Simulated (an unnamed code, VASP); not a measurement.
Two plane-wave programs on Al2Ru

The input INCAR:

```
SYSTEM = Al2Ru
PREC     = Accurate       ! precision mode
ENCUT    = 500            ! plane-wave cutoff, eV
EDIFF    = 1E-6           ! SCF threshold, eV
ISMEAR   = 0              ! smearing method
SIGMA    = 0.03           ! smearing width, eV
LREAL    = .False.        ! projectors in reciprocal space
LASPH    = .True.         ! aspherical terms in the spheres
NELM     = 120            ! most SCF steps
ALGO     = Normal         ! electronic algorithm
ISIF     = 2              ! what is computed and relaxed
LWAVE    = .False.        ! write WAVECAR
LCHARG   = .False.        ! write CHGCAR
GGA      = CA             ! functional
NBANDS   = 29             ! bands
GGA_COMPAT= .False.
```

File KPOINTS:

```
Automatic mesh
0
Gamma
  10 10 10
  0 0 0
```

Contents of POSCAR:

```
Al2Ru
1.0
    0.0000000000      3.7243489086      4.0944576666
    2.4756726501      0.0000000000      4.0944576666
    2.4756726501      3.7243489086      0.0000000000
Al Ru
4 2
Direct
    0.0788992938      0.4211007062      0.0788992938
    0.4211007062      0.0788992938      0.4211007062
    0.1711007062      0.8288992938      0.1711007062
    0.8288992938      0.1711007062      0.8288992938
    0.7500000000      0.7500000000      0.7500000000
    0.5000000000      0.5000000000      0.5000000000
```

Input for the unnamed code:

```yaml
crystal:
  lattice:
    - [0.0, 3.7243489086, 4.0944576666]
    - [2.4756726501, 0.0, 4.0944576666]
    - [2.4756726501, 3.7243489086, 0.0]
  atoms:
    - { symbol: Al, position: [0.0788992938, 0.4211007062, 0.0788992938] }
    - { symbol: Al, position: [0.4211007062, 0.0788992938, 0.4211007062] }
    - { symbol: Al, position: [0.1711007062, 0.8288992938, 0.1711007062] }
    - { symbol: Al, position: [0.8288992938, 0.1711007062, 0.8288992938] }
    - { symbol: Ru, position: [0.75, 0.75, 0.75] }
    - { symbol: Ru, position: [0.5, 0.5, 0.5] }
basis:
  ecutwfc: 420
  precision: f64
kpoints:
  mp_grid: { grid: [10, 10, 10] }
hamiltonian:
  xc: lda
  pseudopotentials: { kind: paw, paw: { folder: soft_1 } }
scf:
  occupations: { method: gaussian, width: 0.03 }
  eigensolver: { kind: davidson }
output:
  forces: true
  eigenvalues: true
  stress: true
```

Alike in both runs: task single point; functional LDA; k mesh 10 × 10 × 10; occupations gaussian, width 0.03 eV; no spin polarisation.

```csv
,VASP,unnamed code
version,VASP 6.6.1,unnamed code
potentials or method,"VASP PAW LDA potentials, release 64 (Al, Ru_pv)","scalar-relativistic, plane waves, PAW"
plane-wave cutoff (eV),500,420
valence electrons in the cell,40,44
```

```csv
,VASP,unnamed code,unnamed code less VASP
gap on the k mesh at the Fermi level (eV),0.43,0.44,+0.006
pressure (GPa),16.0,15.4,-0.64
"traceless stress, the component that is largest in VASP (GPa)",-25.16,-25.08,+0.077
rms of the force components (eV/Å),0.159,0.166,+0.0071
```

The unnamed code warns that its potentials were made for another functional, while VASP's fit it. LDA's correlation is that of Perdew and Zunger in VASP and of Perdew and Wang (1992) in the unnamed code. Atom by atom the forces differ by 0.007 eV/Å (rms over components). VASP's potentials hold 40 valence electrons a cell and the unnamed code's 44, so a difference there can come from the potentials and not from the codes.

How long it took:

- unnamed code: 14 s of wall time on 4 threads of an Arm Neoverse N1, started by `dft run input.yaml --threads 4 --pin off --max-ram 8192MiB --backend cpu --events-out ev --progress --plain --runs-dir out`.

Each run was timed once on a shared host, so it is rough. A time includes anything else that the run computed. The unnamed code was a development build. These times show the scale of the cost.
